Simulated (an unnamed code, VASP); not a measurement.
# Li: VASP beside the unnamed code

```xyz
1
Lattice="15.0000 0.0000 0.0000 0.0000 15.5000 0.0000 0.0000 0.0000 16.0000" Properties=species:S:1:pos:R:3 pbc="T T T"
Li    7.5000    7.7500    8.0000
```

Alike in both runs: task single point; functional PBEsol; k mesh 1 × 1 × 1; occupations gaussian, width 0.005 eV; collinear spin.

|  | VASP | unnamed code |
| --- | --- | --- |
| version | VASP 6.6.1 | unnamed code |
| potentials or method | VASP PAW PBE potentials, release 64 (Li_sv) | scalar-relativistic, plane waves, PAW |
| plane-wave cutoff (eV) | 520 | 420 |
| valence electrons in the cell | 3 | 3 |

```csv
,VASP,unnamed code,unnamed code less VASP
gap on the k mesh at the Fermi level (eV),1.86,1.87,+0.009
net moment per atom (μB),1.00,1.00,0.000
size of the moment on the site where the two differ most (μB),0.05,1.00,+0.946
```

VASP's potentials were made for PBE, not for PBEsol. Site moments also hang on the region over which each program counts them. The unnamed code's warnings: negative dielectric reading, published levels not confirmed.

Noted on VASP's run: the cutoff is under 1.25 times that of the potentials, so the pressure is a little rough.
